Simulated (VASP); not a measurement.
# Sn33Te32 (a cell with a defect) in VASP: single point with PBEsol

Aim: the single point of Sn33Te32 (a cell with a defect) with PBEsol.

All numbers are computed with VASP 6.6.1; they aren't measurements. Logs are shortened: lines on timing, memory, paths and dates and some standing lists are left out, and cuts for length are marked.

**1. The cell of the first run**

The cell holds a defect, 65 atoms: a = 12.569 Å, b = 12.569 Å, c = 12.569 Å, α = 90.00°, β = 90.00°, γ = 90.00°.

**2. Single point, PBEsol**

Input file INCAR:

```
SYSTEM = Sn33Te32
PREC     = Accurate       ! precision mode
ENCUT    = 400            ! plane-wave cutoff, eV
EDIFF    = 1E-6           ! SCF threshold, eV
ISMEAR   = -1             ! smearing method
SIGMA    = 0.05           ! smearing width, eV
LREAL    = Auto         
LASPH    = .True.         ! aspherical terms in the spheres
NELM     = 120            ! most SCF steps
ALGO     = Normal         ! electronic algorithm
ISIF     = 2              ! what is computed and relaxed
LWAVE    = .False.        ! write WAVECAR
LCHARG   = .False.        ! write CHGCAR
GGA      = PS             ! functional
NBANDS   = 365            ! bands
ISYM     = -1           
GGA_COMPAT= .False.
```

Input file KPOINTS:

```
explicit points
1
Reciprocal
  0.25000000   0.25000000   0.25000000 1
```

Input file POSCAR:

```
Sn33Te32
1.0
   12.5689980000      0.0000000000      0.0000000000
    0.0000000000     12.5689980000      0.0000000000
    0.0000000000      0.0000000000     12.5689980000
Te Sn
32 33
Direct
    0.2511110000      0.9972350000      0.9972750000
    0.2526500000      0.0061190000      0.4962320000
    0.2610320000      0.4971200000      0.9923120000
    0.2263480000      0.5222270000      0.5150570000
    0.7507200000      0.9992370000      0.0014390000
    0.7526490000      0.9961160000      0.5014920000
    0.7587830000      0.4989230000      0.9990730000
    0.7457450000      0.4968430000      0.4989770000
    0.0009390000      0.2494450000      0.0008620000
    0.0045380000      0.2518930000      0.5017550000
    0.0021870000      0.7492890000      0.0021120000
    0.9972010000      0.7525480000      0.5024500000
    0.5018460000      0.2518470000      0.0044440000
    0.5106810000      0.2364230000      0.5105510000
    0.5025610000      0.7524840000      0.9970960000
    0.4985770000      0.7455980000      0.4984500000
    0.9974460000      0.9972510000      0.2510420000
    0.0016190000      0.9993110000      0.7506330000
    0.9922520000      0.4971340000      0.2608210000
    0.9992650000      0.4989870000      0.7586050000
    0.4963730000      0.0060940000      0.2525030000
    0.5016720000      0.9961480000      0.7525220000
    0.5149380000      0.5219180000      0.2265490000
    0.4991990000      0.4968790000      0.7457670000
    0.2392620000      0.2376690000      0.2392160000
    0.2544460000      0.2498650000      0.7473240000
    0.2528970000      0.7529930000      0.2528140000
    0.2495130000      0.7499460000      0.7530270000
    0.7473040000      0.2499240000      0.2543140000
    0.7537860000      0.2467020000      0.7536470000
    0.7531330000      0.7499900000      0.2493820000
    0.7496300000      0.7473800000      0.7494800000
    0.9989660000      0.9965770000      0.9988770000
    0.0022410000      0.0001340000      0.4988890000
    0.0039840000      0.4972140000      0.0038470000
    0.9931060000      0.5001000000      0.5062750000
    0.4989750000      0.0001860000      0.0021410000
    0.5051520000      0.9999710000      0.5050350000
    0.5063840000      0.5002190000      0.9932000000
    0.5133950000      0.5101420000      0.5134020000
    0.2476210000      0.2434300000      0.9974670000
    0.2502230000      0.2437470000      0.5058880000
    0.2499430000      0.7473570000      0.9992810000
    0.2488350000      0.7577340000      0.5030710000
    0.7490360000      0.2463580000      0.0012880000
    0.7526520000      0.2433010000      0.5023740000
    0.7500830000      0.7466600000      0.9982030000
    0.7500550000      0.7484840000      0.4984970000
    0.2459190000      0.9987000000      0.2457860000
    0.2493030000      0.9983450000      0.7475240000
    0.2218590000      0.5230090000      0.2218570000
    0.2490310000      0.4995970000      0.7506570000
    0.7476580000      0.9982930000      0.2491330000
    0.7503750000      0.9954910000      0.7502210000
    0.7505980000      0.4994970000      0.2488470000
    0.7521750000      0.4952740000      0.7520370000
    0.9975420000      0.2433480000      0.2474770000
    0.0014020000      0.2463860000      0.7488660000
    0.9993290000      0.7472830000      0.2498680000
    0.9983110000      0.7466700000      0.7499860000
    0.5058900000      0.2438280000      0.2500940000
    0.5024860000      0.2433720000      0.7525220000
    0.5031230000      0.7575420000      0.2487270000
    0.4986200000      0.7485620000      0.7499760000
    0.3615680000      0.4113030000      0.3620060000
```

Potentials or basis: VASP PAW PBE potentials, release 64 (Te, Sn_d).

Command:

```bash
$ cat potpaw_PBE.64/Te/POTCAR potpaw_PBE.64/Sn_d/POTCAR > POTCAR
$ mpirun -np 1 vasp_std > vasp.out
```

OUTCAR:

```text
SYSTEM = Sn33Te32
   PREC = Accurate
   ENCUT = 400
   EDIFF = 1E-6
   ISMEAR = -1
   LREAL = Auto
   LASPH = .True.
   NELM = 120
   ISIF = 2
   GGA = PS
   ISYM = -1

 ion  position               nearest neighbor table
   1  0.251  0.997  0.997-  41 3.09  37 3.12  49 3.12  50 3.14  43 3.14  33 3.17
   2  0.253  0.006  0.496-  42 2.99  44 3.12  34 3.15  49 3.15  50 3.16  38 3.18
   3  0.261  0.497  0.992-  51 2.94  52 3.04  39 3.08  43 3.15  41 3.19  35 3.23
   4  0.226  0.522  0.515-  65 2.92  36 2.95  44 2.98  52 2.99  42 3.51  40 3.61  51 3.69
   5  0.751  0.999  0.001-  45 3.11  53 3.11  33 3.12  54 3.16  37 3.16  47 3.17
   6  0.753  0.996  0.501-  46 3.11  38 3.11  48 3.11  54 3.13  34 3.14  53 3.17
   7  0.759  0.499  0.999-  35 3.08  56 3.11  47 3.12  55 3.14  39 3.17  45 3.18
   8  0.746  0.497  0.499-  40 2.93  36 3.11  55 3.14  48 3.16  56 3.18  46 3.19
   9  0.001  0.249  0.001-  57 3.10  41 3.10  35 3.11  45 3.17  58 3.17  33 3.18
  10  0.005  0.252  0.502-  42 3.09  58 3.11  36 3.12  34 3.16  46 3.17  57 3.20
  11  0.002  0.749  0.002-  33 3.11  43 3.11  59 3.11  35 3.17  47 3.17  60 3.17
  12  0.997  0.753  0.502-  48 3.11  60 3.11  34 3.11  44 3.16  36 3.17  59 3.18
  13  0.502  0.252  0.004-  61 3.09  45 3.11  39 3.13  37 3.16  62 3.17  41 3.20
  14  0.511  0.236  0.511-  38 2.97  46 3.04  62 3.04  42 3.28  61 3.28  65 3.44  40 3.44
  15  0.503  0.752  0.997-  64 3.11  47 3.11  37 3.11  63 3.16  39 3.17  43 3.18
  16  0.499  0.746  0.498-  40 2.97  63 3.14  44 3.14  48 3.16  64 3.16  38 3.20
  17  0.997  0.997  0.251-  57 3.09  34 3.12  49 3.12  53 3.14  59 3.14  33 3.17
[... 32 lines left out ...]
  50  0.249  0.998  0.748-  18 3.11  28 3.12   1 3.14   2 3.16  26 3.16  22 3.17
  51  0.222  0.523  0.222-  65 2.86  27 2.94   3 2.94  19 2.95  25 3.60  23 3.68   4 3.69
  52  0.249  0.500  0.751-   4 2.99   3 3.04  26 3.14  20 3.14  24 3.15  28 3.15
  53  0.748  0.998  0.249-   5 3.11  31 3.12  17 3.14  21 3.16  29 3.16   6 3.17
  54  0.750  0.995  0.750-  32 3.12  22 3.13   6 3.13   5 3.16  30 3.16  18 3.16
  55  0.751  0.499  0.249-  23 2.99  19 3.04  29 3.14   7 3.14   8 3.14  31 3.15
  56  0.752  0.495  0.752-   7 3.11  20 3.11  30 3.12  32 3.17  24 3.18   8 3.18
  57  0.998  0.243  0.247-  25 3.04  17 3.09   9 3.10  29 3.15  19 3.19  10 3.20
  58  0.001  0.246  0.749-  18 3.11  10 3.11  30 3.11   9 3.17  20 3.18  26 3.18
  59  0.999  0.747  0.250-  31 3.09  11 3.11  17 3.14  19 3.15  12 3.18  27 3.19
  60  0.998  0.747  0.750-  12 3.11  20 3.12  32 3.13  28 3.16  11 3.17  18 3.18
  61  0.506  0.244  0.250-  21 2.99  29 3.04  13 3.09  65 3.11  14 3.28  25 3.35  23 3.51
  62  0.502  0.243  0.753-  14 3.04  22 3.11  26 3.12  30 3.16  13 3.17  24 3.19
  63  0.503  0.758  0.249-  23 2.98  21 3.13  16 3.14  31 3.14  27 3.15  15 3.16
  64  0.499  0.749  0.750-  15 3.11  22 3.11  28 3.13  32 3.15  16 3.16  24 3.16
  65  0.362  0.411  0.362-  51 2.86   4 2.92  23 2.92  40 2.97  25 3.08  42 3.11  61 3.11  14 3.44

IMPORTANT INFORMATION: All symmetrisations will be switched off!
NOSYMM: (Re-)initialisation of all symmetry stuff for point group C_1.

----------------------------------------------------------------------------------------

                                     Primitive cell

  volume of cell :    1985.6467

[... 189 lines left out ...]
   IALGO  =     38    algorithm
   IMIX   =      4    mixing-type and parameters
     AMIX     =   0.40;   BMIX     =  1.00
     AMIX_MAG =   1.60;   BMIX_MAG =  1.00
  volume/ion in A,a.u.               =      30.55       206.15
  Fermi-wavevector in a.u.,A,eV,Ry     =   1.130577  2.136480 17.391022  1.278204
  Thomas-Fermi vector in A             =   2.267274
   LORBIT       =      0    0 simple, 1 ext, 2 COOP (PROOUT), +10 PAW based schemes
   GGA     = PS    functional components
   LHFCALC =     F    Hartree Fock is set to
   AEXX    =    0.0000 exact exchange contribution
   IVDW    =     0    specifies the selected vdW correction
   LEPSILON=     F    determine dielectric tensor
   LRPA    =     F    only Hartree local field effects (RPA)
 non-spin polarized calculation
  energy-cutoff  :      400.00
  volume of cell :     1985.65
 maximum number of plane-waves:     36036
 NGX is ok and might be reduce to    84

 number of electron     653.9999947 magnetization

 Free energy of the ion-electron system (eV)
  ---------------------------------------------------
  ext. energy  EPLUGINS =         0.00000000
  ---------------------------------------------------
  free energy    TOTEN  =      -268.45208119 eV

  energy without entropy =     -268.37676848  energy(sigma->0) =     -268.41442483

 E-fermi :   7.2948     XC(G=0):  -9.7528

 val. band max:        7.1858438127   @ k =   0.2500   0.2500   0.2500
 cond. band min:       7.4289303414   @ k =   0.2500   0.2500   0.2500
 fundamental gap:      0.2430865287
 Fermi energy:         7.2947598264

 k-point     1 :       0.2500    0.2500    0.2500
  band No.  band energies     occupation
      1     -14.8106      2.00000
      2     -14.8034      2.00000
      3     -14.8012      2.00000
      4     -14.7869      2.00000
      5     -14.7636      2.00000
      6     -14.7596      2.00000
[... 331 lines left out ...]
    338       7.8624      0.00002
    339       7.9015      0.00001
 [bands above 339 left out]

------------------------ aborting loop because EDIFF is reached ----------------------------------------

  FORCE on cell =-STRESS in cart. coord.  units (eV):
  Direction    XX          YY          ZZ          XY          YZ          ZX
  --------------------------------------------------------------------------------------
  -------------------------------------------------------------------------------------
  Total       18.0145436     18.2073418     17.9998875     -1.0270946     -1.0188813     -2.2133819
  in kB       14.5355636     14.6911284     14.5237379     -0.8287415     -0.8221143     -1.7859322
  external PRESSURE =      14.5834766 kB  Pullay stress =       0.0000000 kB

 VOLUME and BASIS-vectors are now :
 -----------------------------------------------------------------------------
  energy-cutoff  :      400.00
  volume of cell :     1985.65
      direct lattice vectors                 reciprocal lattice vectors
    12.568998000  0.000000000  0.000000000     0.079560837  0.000000000  0.000000000
     0.000000000 12.568998000  0.000000000     0.000000000  0.079560837  0.000000000
     0.000000000  0.000000000 12.568998000     0.000000000  0.000000000  0.079560837

 POSITION                                       TOTAL-FORCE (eV/Angst)
 -----------------------------------------------------------------------------------
      3.15621     12.53424     12.53475         0.003888     -0.008752     -0.002497
      3.17556      0.07691      6.23714        -0.002697      0.001814      0.005655
      3.28091      6.24830     12.47237        -0.026072     -0.004043      0.035691
      2.84497      6.56387      6.47375         0.005102      0.003291      0.036314
      9.43580     12.55941      0.01809         0.005881     -0.003280      0.011377
      9.46004     12.52018      6.30325         0.007801     -0.001953     -0.002676
[... 57 lines left out ...]
      6.26715      9.40867      9.42645         0.001028      0.001438     -0.001076
      4.54455      5.16967      4.55005         0.038026     -0.069766      0.037158
 -----------------------------------------------------------------------------------
    total drift:                                0.047667     -0.052940      0.030450

  FREE ENERGIE OF THE ION-ELECTRON SYSTEM (eV)
  ---------------------------------------------------
  free  energy   TOTEN  =      -268.4520811895 eV

  energy  without entropy=     -268.3767684799  energy(sigma->0) =     -268.41442483
```

Run time: 12 min. Hardware: 1 thread of Intel Xeon 6975P-C (Granite Rapids), shared host; peak memory 1.2 GiB.

Results:

```
Free energy   : -268.4521 eV
Pressure      : 1.5 GPa
Largest force : 0.088 eV/Å
```

Forces on the atoms (eV/Å):
```
Te   0.004 -0.009 -0.002
Te  -0.003  0.002  0.006
Te  -0.026 -0.004  0.036
Te   0.005  0.003  0.036
Te   0.006 -0.003  0.011
Te   0.008 -0.002 -0.003
Te  -0.018  0.000  0.005
Te  -0.002 -0.004  0.008
Te  -0.010  0.002 -0.011
Te   0.008  0.004 -0.017
Te   0.011  0.006  0.006
Te   0.001  0.001  0.001
Te  -0.017  0.004  0.008
Te  -0.021  0.028 -0.021
Te  -0.001  0.002  0.001
Te   0.003  0.006  0.006
Te  -0.004 -0.009 -0.001
Te   0.015 -0.006  0.004
Te   0.038 -0.003 -0.021
Te   0.005  0.001 -0.013
Te   0.007  0.002 -0.002
Te  -0.006 -0.002  0.008
Te   0.040  0.007  0.001
Te   0.005 -0.004 -0.003
Te   0.016 -0.017  0.014
Te   0.000  0.008  0.004
Te   0.002 -0.010 -0.001
Te   0.004  0.010  0.008
Te   0.004  0.008 -0.002
Te  -0.004  0.011 -0.007
Te   0.004  0.007  0.004
Te  -0.001 -0.014  0.002
Sn  -0.002  0.003 -0.002
Sn  -0.007 -0.002  0.002
Sn  -0.016 -0.008 -0.014
Sn  -0.016  0.002  0.012
Sn   0.002 -0.002 -0.006
Sn  -0.007 -0.014 -0.007
Sn   0.015  0.000 -0.016
Sn  -0.001 -0.015 -0.001
Sn   0.003 -0.004 -0.006
Sn  -0.003  0.004 -0.002
Sn   0.001  0.014 -0.006
Sn  -0.009  0.012 -0.004
Sn   0.005 -0.003  0.000
Sn   0.002  0.007  0.007
Sn  -0.002  0.007 -0.007
Sn  -0.001  0.002  0.001
Sn  -0.008  0.011 -0.008
Sn  -0.001 -0.001 -0.003
Sn  -0.009  0.005 -0.007
Sn  -0.008 -0.009 -0.016
Sn  -0.004 -0.001  0.000
Sn  -0.001 -0.001 -0.001
Sn  -0.016 -0.006 -0.009
Sn  -0.009 -0.002 -0.009
Sn  -0.008 -0.003  0.004
Sn   0.000 -0.003  0.007
Sn  -0.005  0.015  0.001
Sn  -0.007  0.008 -0.002
Sn  -0.005  0.004 -0.001
Sn   0.007  0.007  0.003
Sn  -0.004  0.014 -0.008
Sn   0.001  0.001 -0.001
Sn   0.038 -0.070  0.037
```

Caveat: the PAW data sets were made with another functional, which shifts forces and pressure a little; spin-orbit coupling is left out, which moves the levels of the heavy elements.
